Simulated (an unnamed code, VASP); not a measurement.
**Two plane-wave programs on HgTe**

```
Hg Te
1.0
     4.70021    0.00000    0.00000
    -2.35010    4.07050    0.00000
     0.00000    0.00000   19.23104
Hg Te
5 5
Cartesian
  0.0000 0.0000 -0.0083
  0.0000 2.7137 3.8484
  0.0000 0.0000 7.7010
  2.3501 1.3568 11.5397
  0.0000 2.7137 15.3805
  0.0000 0.0000 2.8846
  0.0000 2.7137 6.7397
  0.0000 0.0000 10.5801
  2.3501 1.3568 14.4208
  0.0000 2.7137 18.2611
```

Alike in both runs: functional PBE; k mesh 12 × 12 × 3; occupations gaussian, width 0.1 eV; no spin polarisation.

The unnamed code relaxed the structure, and its values are those at the end. VASP's run is a single point on that final structure, the one shown.

|  | VASP | unnamed code |
| --- | --- | --- |
| version | VASP 6.6.1 | unnamed code |
| potentials or method | VASP PAW PBE potentials, release 64 (Hg, Te), cutoff 520 eV | scalar-relativistic, plane waves, PAW |
| valence electrons in the cell | 90 | 180 |

```csv
,VASP,unnamed code,unnamed code less VASP
gap on the k mesh at the Fermi level (eV),none,none,-
pressure (GPa),0.0,0.0,-0.04
```

A gap of «none» marks a metal or a gap that the smearing closes. VASP's potentials hold 90 valence electrons a cell and the unnamed code's 180, so a difference there can come from the potentials and not from the codes.

Neither program's run includes spin-orbit coupling.

Time and hardware:

- unnamed code: 6.7 min of wall time on 1 thread of an Intel Xeon 6975P-C (Granite Rapids), started by `dft run input.yaml --threads 1 --pin off --max-ram 2560MiB --backend cpu --events-out ev --progress --plain --runs-dir out`.

Each time is that of a single run on a shared host, so it is rough. The unnamed code's time covers its whole relaxation, of 4 steps. The unnamed code was a development build.
